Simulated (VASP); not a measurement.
# Ga2O3 (C2/m) in VASP: a series of runs

Ga2O3 is run at these levels: PBEsol; tasks: single point, relaxation of the atoms.

Program: VASP 6.6.1. These are calculated values, not measurements. Logs are shortened: lines on timing, memory, paths and dates and some standing lists are left out, and cuts for length are marked.

### Step 1. The cell of the first run

It takes space group C2/m (No. 12, monoclinic). The conventional cell has a = 12.214 Å, b = 3.037 Å, c = 5.798 Å, α = 90.00°, β = 103.83°, γ = 90.00°. Ga (site symmetry m) has 4 O at 1.83 to 1.87 Å within 2.4 Å. Ga (site symmetry m) has 6 O at 1.93 to 2.07 Å within 2.6 Å. O (site symmetry m) has 3 Ga at 1.83 to 1.94 Å within 2.4 Å. O (site symmetry m) has 4 Ga at 1.87 to 2.07 Å within 2.5 Å. O (site symmetry m) has 3 Ga at 1.84 to 1.93 Å within 2.4 Å.

### Step 2. Single point, PBEsol

INCAR reads:

```
PREC     = Accurate       # precision mode
ENCUT    = 520            # plane-wave cutoff, eV
EDIFF    = 1E-6           # SCF threshold, eV
ISMEAR   = 0              # smearing method
SIGMA    = 0.01           # smearing width, eV
LREAL    = False          # projectors in reciprocal space
LASPH    = True           # aspherical terms in the spheres
NELM     = 100            # most SCF steps
ALGO     = Normal         # electronic algorithm
ISIF     = 2              # what is computed and relaxed
LWAVE    = False          # write WAVECAR
LCHARG   = True           # write CHGCAR
GGA      = PS             # functional
LELF     = True           # ELF
LVHAR    = True         
NBANDS   = 55             # bands
```

KPOINTS reads:

```
Automatic mesh
0
Gamma
  6 6 4
```

POSCAR reads:

```
Ga2O3
1.0
    6.1070000000     -1.5185500000      0.0000000000
    6.1070000000      1.5185500000      0.0000000000
   -1.3859888959      0.0000000000      5.6300087380
Ga O
4 6
Direct
    0.0910817651      0.0910817651      0.7955842730
    0.9089182349      0.9089182349      0.2044157270
    0.6588752206      0.6588752206      0.3142084312
    0.3411247794      0.3411247794      0.6857915688
    0.1666775576      0.1666775576      0.1096485809
    0.8333224424      0.8333224424      0.8903514191
    0.1728296598      0.1728296598      0.5616616178
    0.8271703402      0.8271703402      0.4383383822
    0.4962130695      0.4962130695      0.2551023396
    0.5037869305      0.5037869305      0.7448976604
```

Potentials or basis: VASP PAW PBE potentials, release 64 (Ga_d, O).

On the command line:

```bash
$ cat potpaw_PBE.64/Ga_d/POTCAR potpaw_PBE.64/O/POTCAR > POTCAR
$ mpirun -np 1 vasp_std > vasp.out
```

OUTCAR:

```text
PREC = Accurate
   ENCUT = 520
   EDIFF = 1E-6
   ISMEAR = 0
   LREAL = False
   LASPH = True
   NELM = 100
   ISIF = 2
   GGA = PS

 ion  position               nearest neighbor table
   1  0.091  0.091  0.796-   5 1.83  10 1.84  10 1.84   7 1.87
   2  0.909  0.909  0.204-   6 1.83   9 1.84   9 1.84   8 1.87
   3  0.659  0.659  0.314-   9 1.93   5 1.94   5 1.94   8 2.01   7 2.07   7 2.07
   4  0.341  0.341  0.686-  10 1.93   6 1.94   6 1.94   7 2.01   8 2.07   8 2.07
   5  0.167  0.167  0.110-   1 1.83   3 1.94   3 1.94
   6  0.833  0.833  0.890-   2 1.83   4 1.94   4 1.94
   7  0.173  0.173  0.562-   1 1.87   4 2.01   3 2.07   3 2.07
   8  0.827  0.827  0.438-   2 1.87   3 2.01   4 2.07   4 2.07
   9  0.496  0.496  0.255-   2 1.84   2 1.84   3 1.93
  10  0.504  0.504  0.745-   1 1.84   1 1.84   4 1.93

  LATTYP: Found a base centered monoclinic cell.
 ALAT       =    12.2140000000
 B/A-ratio  =     0.2486572785
 C/A-ratio  =     0.4747093499
 COS(beta)  =    -0.2390419096

  Lattice vectors:

 A1 = (   6.1070000000,  -1.5185500000,   0.0000000000)
 A2 = (   6.1070000000,   1.5185500000,   0.0000000000)
 A3 = (  -1.3859888959,   0.0000000000,   5.6300087380)

Analysis of symmetry for initial positions (statically):
=====================================================================
 Subroutine PRICEL returns:
 Original cell was already a primitive cell.

 Routine SETGRP: Setting up the symmetry group for a
 base centered monoclinic supercell.

 Subroutine GETGRP returns: Found  4 space group operations
 (whereof  4 operations were pure point group operations)
 out of a pool of  4 trial point group operations.

The static configuration has the point symmetry C_2h.

Analysis of symmetry for dynamics (positions and initial velocities):
=====================================================================
 Subroutine PRICEL returns:
 Original cell was already a primitive cell.

 Routine SETGRP: Setting up the symmetry group for a
 base centered monoclinic supercell.

 Subroutine GETGRP returns: Found  4 space group operations
 (whereof  4 operations were pure point group operations)
 out of a pool of  4 trial point group operations.

The dynamic configuration has the point symmetry C_2h.

 Subroutine INISYM returns: Found  4 space group operations
 (whereof  4 operations are pure point group operations),
 and found     1 'primitive' translations

----------------------------------------------------------------------------------------

                                     Primitive cell

  volume of cell :     104.4230

  direct lattice vectors                    reciprocal lattice vectors
     6.107000000 -1.518550000  0.000000000     0.081873260 -0.329261467  0.020155462
     6.107000000  1.518550000  0.000000000     0.081873260  0.329261467  0.020155462
    -1.385988896  0.000000000  5.630008738     0.000000000  0.000000000  0.177619618

  length of vectors
     6.292967750  6.292967750  5.798100000     0.339886138  0.339886138  0.177619618

  position of ions in fractional coordinates (direct lattice)
     0.091081765  0.091081765  0.795584273
     0.908918235  0.908918235  0.204415727
     0.658875221  0.658875221  0.314208431
     0.341124779  0.341124779  0.685791569
     0.166677558  0.166677558  0.109648581
     0.833322442  0.833322442  0.890351419
     0.172829660  0.172829660  0.561661618
     0.827170340  0.827170340  0.438338382
     0.496213070  0.496213070  0.255102340
     0.503786930  0.503786930  0.744897660

  ion indices of the primitive-cell ions
   primitive index   ion index
                 1           1
                 2           2
                 3           3
                 4           4
                 5           5
                 6           6
                 7           7
                 8           8
                 9           9
                10          10

----------------------------------------------------------------------------------------

 KPOINTS: Automatic mesh

Automatic generation of k-mesh.
 Grid dimensions read from file:
 generate k-points for:    6    6    4

 Generating k-lattice:

  Cartesian coordinates                     Fractional coordinates (reciprocal lattice)
     0.013645543 -0.054876911  0.003359244     0.166666667  0.000000000  0.000000000
     0.013645543  0.054876911  0.003359244     0.000000000  0.166666667  0.000000000
     0.000000000  0.000000000  0.044404904     0.000000000  0.000000000  0.250000000

  Length of vectors
     0.056647690  0.056647690  0.044404904

  Shift w.r.t. Gamma in fractional coordinates (k-lattice)
     0.000000000  0.000000000  0.000000000

 Subroutine IBZKPT returns following result:
 ===========================================

 Found     47 irreducible k-points:

 Following reciprocal coordinates:
            Coordinates               Weight
  0.000000  0.000000  0.000000      1.000000
  0.166667 -0.000000 -0.000000      4.000000
  0.333333 -0.000000 -0.000000      4.000000
  0.500000 -0.000000  0.000000      2.000000
  0.166667  0.166667 -0.000000      2.000000
  0.333333  0.166667 -0.000000      4.000000
[... 16 lines left out ...]
 -0.333333  0.166667  0.250000      4.000000
 -0.166667  0.166667  0.250000      4.000000
 [... further k-points ...]
   k-points           NKPTS =     47   k-points in BZ     NKDIM =     47   number of bands    NBANDS=     55
   number of dos      NEDOS =    301   number of ions     NIONS =     10
   total plane-waves  NPLWV = 110592
   dimension x,y,z NGX =    48 NGY =   48 NGZ =   48
   dimension x,y,z NGXF=    96 NGYF=   96 NGZF=   96
   ions per type =               4   6
   NGX,Y,Z   is equivalent  to a cutoff of  12.68, 12.68, 13.76 a.u.
   NGXF,Y,Z  is equivalent  to a cutoff of  25.36, 25.36, 27.53 a.u.
 SYSTEM =  unknown system
   PREC   = accura    normal or accurate (medium, high low for compatibility)
   ISTART =      0    job   : 0-new  1-cont  2-samecut
   ICHARG =      2    charge: 1-file 2-atom 10-const
   ISPIN  =      1    spin polarized calculation?
   LNONCOLLINEAR =      F non collinear calculations
   LSORBIT =      F    spin-orbit coupling
   LASPH  =      T    aspherical Exc in radial PAW
   ENCUT  =  520.0 eV  38.22 Ry    6.18 a.u.  11.70 11.70 10.78*2*pi/ulx,y,z
   NELM   =    100;   NELMIN=  2; NELMDL= -5     # of ELM steps
   EDIFF  = 0.1E-05   stopping-criterion for ELM
   LREAL  =      F    real-space projection
   EDIFFG = 0.1E-04   stopping-criterion for IOM
   NSW    =      0    number of steps for IOM
   IBRION =     -1    ionic relax: 0-MD 1-quasi-New 2-CG
   NFREE  =      0    steps in history (QN), initial steepest desc. (CG)
   ISIF   =      2    stress and relaxation
   ISYM   =      2    0-nonsym 1-usesym 2-fastsym
   POTIM  = 0.5000    time-step for ionic-motion
   TEBEG  =    0.0;   TEEND  =   0.0 temperature during run
   PSTRESS=    0.0 pullay stress
   NELECT =      88.0000    total number of electrons
   NUPDOWN=      -1.0000    fix difference up-down
   EMIN   =  10.00;   EMAX   =-10.00  energy-range for DOS
   EFERMI =   0.00;   METHOD = LEGACY
   ISMEAR =     0;   SIGMA  =   0.01  broadening in eV -4-tet -1-fermi 0-gaus
   EFERMI_NEDOS =   21; number of points for ismear=-14 and -15
   IALGO  =     38    algorithm
   IMIX   =      4    mixing-type and parameters
     AMIX     =   0.40;   BMIX     =  1.00
     AMIX_MAG =   1.60;   BMIX_MAG =  1.00
  volume/ion in A,a.u.               =      10.44        70.47
  Fermi-wavevector in a.u.,A,eV,Ry     =   1.546335  2.922150 32.533613  2.391153
  Thomas-Fermi vector in A             =   2.651586
   LORBIT       =      0    0 simple, 1 ext, 2 COOP (PROOUT), +10 PAW based schemes
   GGA     = PS    functional components
   LHFCALC =     F    Hartree Fock is set to
   AEXX    =    0.0000 exact exchange contribution
   IVDW    =     0    specifies the selected vdW correction
   LEPSILON=     F    determine dielectric tensor
   LRPA    =     F    only Hartree local field effects (RPA)
 non-spin polarized calculation
 Gauss-broadening in eV      SIGMA  =   0.01
  energy-cutoff  :      520.00
  volume of cell :      104.42
 maximum number of plane-waves:      2846
   NGX = 23   NGY = 23   NGZ = 21

 number of electron      88.0000014 magnetization

 Free energy of the ion-electron system (eV)
  ---------------------------------------------------
  ext. energy  EPLUGINS =         0.00000000
  ---------------------------------------------------
  free energy    TOTEN  =       -63.88358103 eV

  energy without entropy =      -63.88358103  energy(sigma->0) =      -63.88358103

 E-fermi :   3.8696     XC(G=0): -11.9243

 val. band max:        3.7639084410   @ k =   0.5000   0.5000   0.5000
 cond. band min:       6.0877560352   @ k =   0.0000   0.0000   0.0000
 fundamental gap:      2.3238475942
 Fermi energy:         3.8696063083

 k-point     1 :       0.0000    0.0000    0.0000
  band No.  band energies     occupation
      1     -15.1505      2.00000
      2     -13.9283      2.00000
      3     -13.9100      2.00000
      4     -13.7969      2.00000
      5     -13.3166      2.00000
      6     -13.3023      2.00000
[... 47 lines left out ...]
     54      15.9993      0.00000
     55      16.2608      0.00000

 k-point     2 :       0.1667   -0.0000   -0.0000
  band No.  band energies     occupation
      1     -14.9334      2.00000
      2     -13.9063      2.00000
      3     -13.8457      2.00000
      4     -13.6671      2.00000
      5     -13.3192      2.00000
      6     -13.3013      2.00000
[... 47 lines left out ...]
     54      14.8206      0.00000
     55      14.8664      0.00000
[... 1216 lines left out ...]
     54      15.4096      0.00000
     55      15.7051      0.00000

 k-point    24 :      -0.1667    0.1667    0.2500
  band No.  band energies     occupation
      1     -14.3593      2.00000
      2     -13.8107      2.00000
      3     -13.7048      2.00000
      4     -13.5605      2.00000
      5     -13.3650      2.00000
      6     -13.2818      2.00000
[... 47 lines left out ...]
     54      14.7812      0.00000
     55      15.3793      0.00000

 [... further k-points ...]

------------------------ aborting loop because EDIFF is reached ----------------------------------------

  FORCE on cell =-STRESS in cart. coord.  units (eV):
  Direction    XX          YY          ZZ          XY          YZ          ZX
  --------------------------------------------------------------------------------------
  -------------------------------------------------------------------------------------
  Total        1.3490003      1.5588996      1.3780320      0.0000000      0.0000000      0.1023141
  in kB       20.6979127     23.9184281     21.1433500      0.0000000      0.0000000      1.5698207
  external PRESSURE =      21.9198970 kB  Pullay stress =       0.0000000 kB

 VOLUME and BASIS-vectors are now :
 -----------------------------------------------------------------------------
  energy-cutoff  :      520.00
  volume of cell :      104.42
      direct lattice vectors                 reciprocal lattice vectors
     6.107000000 -1.518550000  0.000000000     0.081873260 -0.329261467  0.020155462
     6.107000000  1.518550000  0.000000000     0.081873260  0.329261467  0.020155462
    -1.385988896  0.000000000  5.630008738     0.000000000  0.000000000  0.177619618

 POSITION                                       TOTAL-FORCE (eV/Angst)
 -----------------------------------------------------------------------------------
      0.00980      0.00000      4.47915        -0.000304      0.000000      0.003885
     10.81821      0.00000      1.15086         0.000304      0.000000     -0.003885
      7.61201      0.00000      1.76900        -0.012961      0.000000     -0.015819
      3.21600      0.00000      3.86101         0.012961      0.000000      0.015819
      1.88383      0.00000      0.61732         0.007042      0.000000     -0.019612
      8.94418      0.00000      5.01269        -0.007042      0.000000      0.019612
      1.33248      0.00000      3.16216        -0.017131      0.000000      0.012679
      9.49553      0.00000      2.46785         0.017131      0.000000     -0.012679
      5.70718      0.00000      1.43623        -0.005392      0.000000      0.000188
      5.12083      0.00000      4.19378         0.005392      0.000000     -0.000188
 -----------------------------------------------------------------------------------
    total drift:                                0.000000      0.000000      0.000000

  FREE ENERGIE OF THE ION-ELECTRON SYSTEM (eV)
  ---------------------------------------------------
  free  energy   TOTEN  =       -63.8835810271 eV

  energy  without entropy=      -63.8835810271  energy(sigma->0) =      -63.88358103
```

Run time: 5.3 min. Hardware: 1 thread of AMD EPYC 9R45 (Zen 5), shared host; peak memory 0.4 GiB.

Results:

- Free energy: -63.8836 eV
- Pressure: 2.2 GPa
- Largest force: 0.021 eV/Å
- Band gap on the k mesh: 2.32 eV (least direct gap 2.33 eV)

Forces in eV/Å, atoms in the order of the input:
```
Ga   0.000  0.000  0.004
Ga   0.000  0.000 -0.004
Ga  -0.013  0.000 -0.016
Ga   0.013  0.000  0.016
O    0.007  0.000 -0.020
O   -0.007  0.000  0.020
O   -0.017  0.000  0.013
O    0.017  0.000 -0.013
O   -0.005  0.000  0.000
O    0.005  0.000  0.000
```

Caveat: the PAW data sets were made with another functional, which shifts forces and pressure a little. A k mesh can miss the band edges.

### Step 3. Relaxation of the atoms, PBEsol

INCAR reads:

```
SYSTEM = Ga2O3
PREC = Accurate
ENCUT = 520
EDIFF = 1E-6
ISMEAR = 0
SIGMA = 0.01
LREAL = .False.
LASPH = .True.
NELM = 100
ALGO = Normal
ISIF = 2
LWAVE = .False.
LCHARG = .False.
GGA = PS
IBRION = 2
NSW = 100
EDIFFG = -0.005
```

KPOINTS reads:

```
Automatic mesh
0
Gamma
  6 6 4
  0 0 0
```

POSCAR reads:

```
Ga2O3
1.0
    6.1070000000     -1.5185500000      0.0000000000
    6.1070000000      1.5185500000      0.0000000000
   -1.3859888959      0.0000000000      5.6300087380
Ga O
4 6
Direct
    0.0905000000      0.0905000000      0.7946000000
    0.9095000000      0.9095000000      0.2054000000
    0.6586600000      0.6586600000      0.3140200000
    0.3413400000      0.3413400000      0.6859800000
    0.1645000000      0.1645000000      0.1098000000
    0.8355000000      0.8355000000      0.8902000000
    0.1733000000      0.1733000000      0.5632000000
    0.8267000000      0.8267000000      0.4368000000
    0.4959000000      0.4959000000      0.2566000000
    0.5041000000      0.5041000000      0.7434000000
```

Potentials or basis: VASP PAW PBE potentials, release 64 (Ga_d, O).

On the command line:

```bash
$ cat potpaw_PBE.64/Ga_d/POTCAR potpaw_PBE.64/O/POTCAR > POTCAR
$ mpirun -np 1 vasp_std > vasp.out
```

Run time: 29 min. Hardware: 1 thread of AMD EPYC 9R45 (Zen 5), shared host; peak memory 0.42 GiB.

Results (log left out):

* Free energy: -63.8836 eV
* Energy gained by relaxing: 0.4 meV/atom
* Ionic steps: 17
* Pressure after relaxing: 2.2 GPa
* Largest force after relaxing: 0.004 eV/Å
* Band gap on the k mesh: 2.33 eV (least direct gap 2.34 eV)

Forces on the atoms (eV/Å):
```
Ga   0.000  0.000  0.002
Ga   0.000  0.000 -0.002
Ga   0.004  0.000  0.000
Ga  -0.004  0.000  0.000
O    0.003  0.000 -0.001
O   -0.003  0.000  0.001
O    0.000  0.000 -0.001
O    0.000  0.000  0.001
O   -0.004  0.000  0.000
O    0.004  0.000  0.000
```

Stress tensor (GPa, compression positive):
```
2.15 0.00 0.15
0.00 2.43 0.00
0.15 0.00 2.15
```

Step by step:
```
step  energy change (eV)  largest force (eV/Å)  pressure (GPa)
   1              0.0000                0.1138            2.74
   2             -0.0018                0.1047            2.64
   3             -0.0018                0.1043            2.63
   4             -0.0027                0.0526            2.50
   5             -0.0029                0.0702            2.39
   6             -0.0035                0.0476            2.32
   7             -0.0037                0.0462            2.21
   8             -0.0037                0.0418            2.25
   9             -0.0039                0.0363            2.26
  10             -0.0040                0.0334            2.26
  11             -0.0041                0.0131            2.28
  12             -0.0041                0.0146            2.28
  13             -0.0042                0.0100            2.27
  14             -0.0042                0.0101            2.27
  15             -0.0042                0.0075            2.26
  16             -0.0042                0.0092            2.24
  17             -0.0042                0.0043            2.24
```

Final structure:
```
Ga O
1.0
     6.10700   -1.51855    0.00000
     6.10700    1.51855    0.00000
    -1.38599    0.00000    5.63001
Ga O
4 6
Direct
  0.09103 0.09103 0.79539
  0.90897 0.90897 0.20461
  0.65883 0.65883 0.31388
  0.34117 0.34117 0.68612
  0.16670 0.16670 0.10933
  0.83330 0.83330 0.89067
  0.17279 0.17279 0.56166
  0.82721 0.82721 0.43834
  0.49625 0.49625 0.25510
  0.50375 0.50375 0.74490
```

Levels at points of the mesh, in eV from the valence-band top:
```csv
k point,band 42,band 43,band 44,band 45,band 46,band 47
"(0.00, 0.00, 0.00)",-0.48,-0.28,-0.01,2.33,5.61,6.62
"(0.50, 0.00, 0.00)",-0.72,-0.46,-0.11,5.55,6.43,7.16
"(0.50, 0.50, 0.00)",-0.66,-0.40,-0.15,4.53,4.77,5.69
"(0.00, 0.00, 0.50)",-0.64,-0.48,-0.30,4.72,4.83,6.69
"(0.50, 0.00, 0.50)",-1.08,-0.74,-0.66,6.84,6.86,7.76
"(0.50, 0.50, 0.50)",-0.59,-0.57,0.00,5.13,5.24,6.19
```

Caveat: the PAW data sets were made with another functional, which shifts forces and pressure a little. A k mesh can miss the band edges.
